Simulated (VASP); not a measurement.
Input of a VASP 6.6.1 run:

INCAR

```
SYSTEM = InO
  ALGO = Normal
  EDIFF = 1E-6
  ENCUT = 600
  GGA = PE
  GGA_COMPAT = .False.
  ISIF = 2
  ISMEAR = -1
  LASPH = .True.
  LCHARG = .False.
  LREAL = .False.
  LWAVE = .False.
  NBANDS = 27
  NELM = 120
  PREC = Accurate
  SIGMA = 0.05
```

File KPOINTS:

```
k-points
0
Gamma
  5 5 1
  0 0 0
```

File POSCAR:

```
InO
1.0
    3.4536138013      0.0000000000      0.0000000000
   -1.7268069007      2.9909172868      0.0000000000
    0.0000000000      0.0000000000     15.8771000000
In O
2 2
Direct
    0.6666666667      0.3333333333      0.4099790000
    0.6666666667      0.3333333333      0.5900210000
    0.0000000000      0.0000000000      0.3601330000
    0.0000000000      0.0000000000      0.6398670000
```

Potentials or basis: VASP PAW PBE potentials, release 64 (In_d, O).

Command:

```console
$ cat potpaw_PBE.64/In_d/POTCAR potpaw_PBE.64/O/POTCAR > POTCAR
$ mpirun -np 1 vasp_std > vasp.out
```

Q: Predict the largest force.

A: 0.016 eV/Å.

Q: Predict the band gap on the k mesh.

A: 0.45 eV (least direct gap 1.09 eV).

Forces in eV/Å, atoms in the order of the input:
```
In   0.000  0.000 -0.015
In   0.000  0.000  0.015
O    0.000  0.000  0.016
O    0.000  0.000 -0.016
```

Caveat: the k points lie up to 0.42 Å⁻¹ apart; there is no dipole correction, which matters where the two faces differ; spin-orbit coupling is left out, which moves the levels of the heavy elements.

Cost: the PBE single point behind this (4 atoms in its input) needed 49 s (wall time) on one MPI rank of virtual AMD Turin. The host was shared with other jobs, which can slow a run.
